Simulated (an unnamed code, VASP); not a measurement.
## One calculation of MoS2, two programs

```xyz
3
Lattice="1.5926 0.9195 6.4970 -1.5926 0.9195 6.4970 0.0000 -1.8389 6.4970" Properties=species:S:1:pos:R:3 pbc="T T T"
Mo    0.0000    0.0000    0.0021
S     0.0000    0.0000    4.9470
S     0.0000    0.0000    8.0515
```

Alike in both runs: functional r2SCAN; k mesh 12 × 12 × 12; occupations fermi-dirac, width 0.1 eV; no spin polarisation.

The unnamed code relaxed the structure, and its values are those at the end. VASP's run is a single point on that final structure, the one shown.

|  | VASP | unnamed code |
| --- | --- | --- |
| version | VASP 6.6.1 | unnamed code |
| potentials or method | VASP PAW PBE potentials, release 64 (Mo_sv, S) | PAW with the unnamed code's default frozen-core files, scalar-relativistic |
| plane-wave cutoff (eV) | 520 | 500 |
| valence electrons in the cell | 26 | 26 |

```tsv
	VASP	unnamed code	unnamed code less VASP
pressure (GPa)	0.0	0.0	-0.04
```

VASP's potentials were made for PBE, not for r2SCAN.

Time and hardware:

|  | unnamed code | VASP |
| --- | --- | --- |
| wall time | 185 s | not given |
| run on | 2 threads | 1 core |
| processor | Arm Neoverse V1 | Intel Xeon Platinum 8259CL (Skylake/Cascade Lake) |
| launch command | `dft run input.yaml --threads 2 --pin off --max-ram 5120MiB --backend cpu --events-out ev --progress --plain --runs-dir out` | `mpirun -np 1 vasp_std > vasp.out` |

Each time is that of a single run on a host shared with other jobs, which can slow it. The unnamed code's time covers its whole relaxation, of 8 steps. The unnamed code was a development build.
